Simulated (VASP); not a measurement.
# C19O in VASP: a series of runs, part 2 of 2

VASP 6.6.1. The steps go on from the part before.

**3. Single point, PBEsol**

Input file INCAR:

```
PREC = Accurate
ENCUT = 1000
EDIFF = 1E-6
ISMEAR = -1
SIGMA = 0.02
LREAL = Auto
LASPH = T
NELM = 120
ALGO = Normal
ISIF = 2
LWAVE = F
LCHARG = F
GGA = PS
NBANDS = 57
GGA_COMPAT = F
NELMDL = -8
```

Input file KPOINTS:

```
regular mesh
0
Gamma
  2 2 1
```

Input file POSCAR:

```
C19O
1.0
    7.3980000000      0.0000000000      0.0000000000
   -3.6990000000      6.4068560000      0.0000000000
    0.0000000000      0.0000000000     11.0000000000
C O
19 1
Direct
    0.0205352101      0.0130071598      0.0714237273
    0.2403761434      0.1229401753      0.0713419091
    0.0193168588      0.3439875970      0.0714842727
    0.2416059022      0.4551023154      0.0714480909
    0.0181905946      0.6785482614      0.0714960909
    0.2427103674      0.7908059741      0.0715299091
    0.3526101538      0.0106501535      0.0714218182
    0.5749098251      0.1217964006      0.0714103636
    0.3515138977      0.3452108179      0.0712563636
    0.5759803811      0.4574246713      0.0712471818
    0.3538319526      0.6796152434      0.0715667273
    0.5736855394      0.7895605895      0.0715020909
    0.6848432575      0.0118871097      0.0714697273
    0.9093767468      0.1241498170      0.0714513636
    0.6871604726      0.3463122942      0.0713410909
    0.9070266183      0.4562251750      0.0714714545
    0.6859448457      0.6772930436      0.0713660909
    0.9082648536      0.7884775309      0.0714279091
    0.5651703398      0.5549116447      0.3813153636
    0.6996893143      0.6675973364      0.4409073636
```

Potentials or basis: VASP PAW PBE potentials, release 64 (C_h, O_h).

On the command line:

```
$ cat potpaw_PBE.64/C_h/POTCAR potpaw_PBE.64/O_h/POTCAR > POTCAR
$ mpirun -np 1 vasp_std > vasp.out
```

OUTCAR:

```text
PREC = Accurate
   ENCUT = 1000
   EDIFF = 1E-6
   ISMEAR = -1
   LREAL = Auto
   LASPH = T
   NELM = 120
   ISIF = 2
   GGA = PS
   NELMDL = -8

 ion  position               nearest neighbor table
   1  0.021  0.013  0.071-   2 1.41  14 1.42  18 1.44
   2  0.240  0.123  0.071-   1 1.41   9 1.42   7 1.44
   3  0.019  0.344  0.071-  14 1.41   4 1.42  16 1.44
   4  0.242  0.455  0.071-   9 1.41   3 1.42  11 1.44
   5  0.018  0.679  0.071-  18 1.41  16 1.42   6 1.44
   6  0.243  0.791  0.072-   7 1.41  11 1.42   5 1.44
[... 10 lines left out ...]
  17  0.686  0.677  0.071-  10 1.41  18 1.42  12 1.44
  18  0.908  0.788  0.071-   5 1.41  17 1.42   1 1.44
  19  0.565  0.555  0.381-  20 1.13
  20  0.700  0.668  0.441-  19 1.13

  LATTYP: Found a hexagonal cell.
 ALAT       =     7.3980000000
 C/A-ratio  =     1.4868883482

  Lattice vectors:

 A1 = (   7.3980000000,   0.0000000000,   0.0000000000)
 A2 = (  -3.6990000000,   6.4068560000,   0.0000000000)
 A3 = (   0.0000000000,   0.0000000000,  11.0000000000)

Analysis of symmetry for initial positions (statically):
=====================================================================
 Subroutine PRICEL returns:
 Original cell was already a primitive cell.

 Routine SETGRP: Setting up the symmetry group for a
 hexagonal supercell.

 Subroutine GETGRP returns: Found  1 space group operations
 (whereof  1 operations were pure point group operations)
 out of a pool of 24 trial point group operations.

The static configuration has the point symmetry C_1 .

Analysis of symmetry for dynamics (positions and initial velocities):
=====================================================================
 Subroutine PRICEL returns:
 Original cell was already a primitive cell.
[... 142 lines left out ...]
     AMIX     =   0.40;   BMIX     =  1.00
     AMIX_MAG =   1.60;   BMIX_MAG =  1.00
  volume/ion in A,a.u.               =      26.07       175.92
  Fermi-wavevector in a.u.,A,eV,Ry     =   0.883681  1.669915 10.624679  0.780892
  Thomas-Fermi vector in A             =   2.004480
   LORBIT       =      0    0 simple, 1 ext, 2 COOP (PROOUT), +10 PAW based schemes
   GGA     = PS    functional components
   LHFCALC =     F    Hartree Fock is set to
   AEXX    =    0.0000 exact exchange contribution
   IVDW    =     0    specifies the selected vdW correction
   LEPSILON=     F    determine dielectric tensor
   LRPA    =     F    only Hartree local field effects (RPA)
 non-spin polarized calculation
  energy-cutoff  :     1000.00
  volume of cell :      521.38
 maximum number of plane-waves:     37478
 NGX is ok and might be reduce to    80

 number of electron      82.0000000 magnetization

 Free energy of the ion-electron system (eV)
  ---------------------------------------------------
  ext. energy  EPLUGINS =         0.00000000
  ---------------------------------------------------
  free energy    TOTEN  =      -188.70462106 eV

  energy without entropy =     -188.70344163  energy(sigma->0) =     -188.70403135

 E-fermi :  -1.0127     XC(G=0):  -4.6124

 val. band max:       -1.1180414614   @ k =   0.0000   0.0000   0.0000
 cond. band min:      -0.9074982770   @ k =   0.0000   0.0000   0.0000
 fundamental gap:      0.2105431843
 Fermi energy:        -1.0127018859

 k-point     1 :       0.0000    0.0000    0.0000
  band No.  band energies     occupation
      1     -25.8658      2.00000
      2     -20.4985      2.00000
      3     -17.9865      2.00000
      4     -17.9812      2.00000
      5     -17.9140      2.00000
      6     -17.9113      2.00000
[... 213 lines left out ...]
     52       4.5781      0.00000
     53       4.7168      0.00000
 [bands above 53 left out]

------------------------ aborting loop because EDIFF is reached ----------------------------------------

  FORCE on cell =-STRESS in cart. coord.  units (eV):
  Direction    XX          YY          ZZ          XY          YZ          ZX
  --------------------------------------------------------------------------------------
  -------------------------------------------------------------------------------------
  Total       -2.6482679     -2.6263579     -0.1021009      0.0297874      0.0369304      0.0099115
  in kB       -8.1380531     -8.0707245     -0.3137531      0.0915358      0.1134861      0.0304578
  external PRESSURE =      -5.5075102 kB  Pullay stress =       0.0000000 kB

 VOLUME and BASIS-vectors are now :
 -----------------------------------------------------------------------------
  energy-cutoff  :     1000.00
  volume of cell :      521.38
      direct lattice vectors                 reciprocal lattice vectors
     7.398000000  0.000000000  0.000000000     0.135171668  0.078041398  0.000000000
    -3.699000000  6.406856000  0.000000000     0.000000000  0.156082796  0.000000000
     0.000000000  0.000000000 11.000000000     0.000000000  0.000000000  0.090909091

 POSITION                                       TOTAL-FORCE (eV/Angst)
 -----------------------------------------------------------------------------------
      0.10381      0.08333      0.78566        -0.009169     -0.012973      0.000215
      1.32355      0.78766      0.78476         0.016366      0.001005      0.001353
     -1.12950      2.20388      0.78633        -0.006201      0.011479     -0.000899
      0.10398      2.91578      0.78593        -0.007308      0.013557     -0.000451
     -2.37538      4.34736      0.78646         0.013895     -0.001555     -0.000188
     -1.12962      5.06658      0.78683        -0.006932     -0.012938     -0.000498
[... 12 lines left out ...]
      2.12851      3.55524      4.19447        -0.042511     -0.038574     -0.042732
      2.70686      4.27720      4.84998         0.038654      0.042020      0.035786
 -----------------------------------------------------------------------------------
    total drift:                               -0.000986      0.000588     -0.001371

  FREE ENERGIE OF THE ION-ELECTRON SYSTEM (eV)
  ---------------------------------------------------
  free  energy   TOTEN  =      -188.7046210636 eV

  energy  without entropy=     -188.7034416317  energy(sigma->0) =     -188.70403135
```

stdout:

```text
POSCAR found type information on POSCAR C O
 POSCAR found :  2 types and      20 ions
 scaLAPACK will be used
 -----------------------------------------------------------------------------
|                                                                             |
|                                                                             |
|     You enforced a specific xc type in the INCAR file but a different       |
|     I HOPE YOU KNOW WHAT YOU ARE DOING!                                     |
|                                                                             |
 -----------------------------------------------------------------------------

 LDA part: xc-table for (Slater+PW92), standard interpolation
 POSCAR, INCAR and KPOINTS ok, starting setup
 FFT: planning ... GRIDC
 FFT: planning ... GRID_SOFT
 FFT: planning ... GRID
 WAVECAR not read
 entering main loop
```

Wall time 18 min (1 thread of Intel Xeon Platinum 8259CL at 2.50GHz (Skylake/Cascade Lake), shared host); peak memory 1.4 GiB.

Results:

| Quantity | Value |
| --- | --- |
| Free energy | -188.7046 eV |
| Largest force | 0.072 eV/Å |
| Band gap on the k mesh | 0.21 eV |

Forces in eV/Å, atoms in the order of the input:
```
C   -0.009 -0.013  0.000
C    0.016  0.001  0.001
C   -0.006  0.011 -0.001
C   -0.007  0.014  0.000
C    0.014 -0.002  0.000
C   -0.007 -0.013  0.000
C   -0.006  0.014  0.000
C   -0.010  0.012  0.001
C    0.013 -0.002  0.002
C   -0.007 -0.013  0.002
C   -0.006 -0.014 -0.001
C    0.013  0.001  0.001
C    0.016 -0.001  0.001
C   -0.006 -0.013 -0.001
C   -0.006 -0.013  0.001
C    0.014  0.002  0.000
C   -0.006  0.014  0.001
C   -0.007  0.012  0.000
C   -0.043 -0.039 -0.043
O    0.039  0.042  0.036
```

Caveat: the k points lie up to 0.49 Å⁻¹ apart; there is no dipole correction, which matters where the two faces differ; the PAW data sets were made with another functional, which shifts forces and pressure a little.

**4. Single point, PBEsol**

Input file INCAR:

```
SYSTEM = C19O
ALGO     = Normal         ! electronic algorithm
EDIFF    = 1E-6           ! SCF threshold, eV
ENCUT    = 1000           ! plane-wave cutoff, eV
GGA      = PS             ! functional
GGA_COMPAT= .FALSE.      
ISIF     = 2              ! what is computed and relaxed
ISMEAR   = -1             ! smearing method
LASPH    = .TRUE.         ! aspherical terms in the spheres
LCHARG   = .FALSE.        ! write CHGCAR
LREAL    = Auto         
LWAVE    = .FALSE.        ! write WAVECAR
NBANDS   = 57             ! bands
NELM     = 120            ! most SCF steps
NELMDL   = -8           
PREC     = Accurate       ! precision mode
SIGMA    = 0.02           ! smearing width, eV
```

Input file KPOINTS:

```
k-points
0
G
  2 2 1
  0 0 0
```

Input file POSCAR:

```
C19O
1.0
    7.3980000000      0.0000000000      0.0000000000
   -3.6990000000      6.4068560000      0.0000000000
    0.0000000000      0.0000000000     11.0000000000
C O
19 1
Direct
    0.0149242921      0.0097350401      0.0739460909
    0.2350442536      0.1197876150      0.0739093636
    0.0125862130      0.3422132478      0.0739993636
    0.2373226307      0.4545582108      0.0739840000
    0.0140474913      0.6778224764      0.0740200909
    0.2358721513      0.7887656598      0.0740264545
    0.3459519630      0.0088839206      0.0739290909
    0.5706772754      0.1212699333      0.0738683636
    0.3474160747      0.3445071967      0.0738272727
    0.5692199402      0.4553831083      0.0736823636
    0.3482375216      0.6764025912      0.0740111818
    0.5683707859      0.7864660919      0.0739124545
    0.6807282695      0.0112026866      0.0739326364
    0.9025481346      0.1220995134      0.0739495455
    0.6815693559      0.3430643673      0.0737608182
    0.9016562442      0.4530954028      0.0739477273
    0.6792667413      0.6755221282      0.0737846364
    0.9039965823      0.7878950299      0.0739296364
    0.6299149429      0.5462399967      0.3871462727
    0.6053956616      0.6646110042      0.4390993636
```

On the command line:

```
$ cat potpaw_PBE.64/C_h/POTCAR potpaw_PBE.64/O_h/POTCAR > POTCAR
$ mpirun -np 1 vasp_std > vasp.out
```

Run time: 14 min. Hardware: 1 thread of Intel Xeon Platinum 8488C (Sapphire Rapids), shared host; peak memory 1.4 GiB.

The run converged. Its results:

* Free energy: -188.7035 eV
* Largest force: 0.081 eV/Å
* Band gap on the k mesh: 0.21 eV

Forces in eV/Å, atoms in the order of the input:
```
C   -0.010  0.000  0.001
C    0.006  0.006  0.001
C    0.004  0.006 -0.001
C   -0.008  0.002 -0.001
C    0.004 -0.008 -0.001
C    0.004 -0.007 -0.001
C    0.003  0.008  0.000
C   -0.010  0.000  0.000
C    0.002 -0.009  0.002
C    0.004 -0.007  0.005
C   -0.008 -0.002 -0.001
C    0.003  0.008  0.000
C    0.006 -0.007  0.000
C    0.003 -0.007  0.000
C   -0.006 -0.002  0.001
C    0.004  0.009 -0.001
C    0.003  0.009  0.003
C   -0.006  0.002  0.001
C    0.047 -0.050 -0.042
O   -0.045  0.050  0.035
```

Levels at points of the mesh, in eV from the valence-band top:
| k point | band 37 | band 38 | band 39 | band 40 | band 41 | band 42 | band 43 | band 44 | band 45 | band 46 |
| --- | --- | --- | --- | --- | --- | --- | --- | --- | --- | --- |
| (0.00, 0.00, 0.00) | -4.32 | -2.90 | -2.90 | 0.00 | 0.00 | 0.21 | 0.21 | 2.41 | 2.41 | 3.42 |
| (0.50, 0.00, 0.00) | -2.59 | -2.58 | -2.54 | -2.53 | -2.26 | 1.75 | 2.37 | 2.40 | 2.59 | 2.61 |
| (0.00, 0.50, 0.00) | -2.59 | -2.58 | -2.54 | -2.53 | -2.26 | 1.74 | 2.36 | 2.43 | 2.59 | 2.61 |
| (0.50, 0.50, 0.00) | -2.58 | -2.58 | -2.54 | -2.54 | -2.26 | 1.76 | 2.38 | 2.39 | 2.59 | 2.62 |

Caveat: the k points lie up to 0.49 Å⁻¹ apart; there is no dipole correction, which matters where the two faces differ; the PAW data sets were made with another functional, which shifts forces and pressure a little.

**5. Summary**

| cell | gap on the mesh (eV) | largest force (eV/Å) |
| --- | --- | --- |
| as given, atomic positions A | 0.21 | 0.09 |
| as given, atomic positions B | 0.21 | 0.07 |
| as given, atomic positions C | 0.21 | 0.08 |

Alike in all rows: task single point; level PBEsol; potentials or basis VASP PAW PBE potentials, release 64 (C_h, O_h); no spin polarisation; k mesh 2 × 2 × 1; cutoff (eV) 1000; smearing fermi-dirac 0.02 eV.

Caveats: all runs use coarse meshes; there is no dipole correction, which matters where the two faces differ; the PAW data sets were made with another functional, which shifts forces and pressure a little.

Total energies depend on the potentials used, so only differences within one code and one set of settings carry meaning.
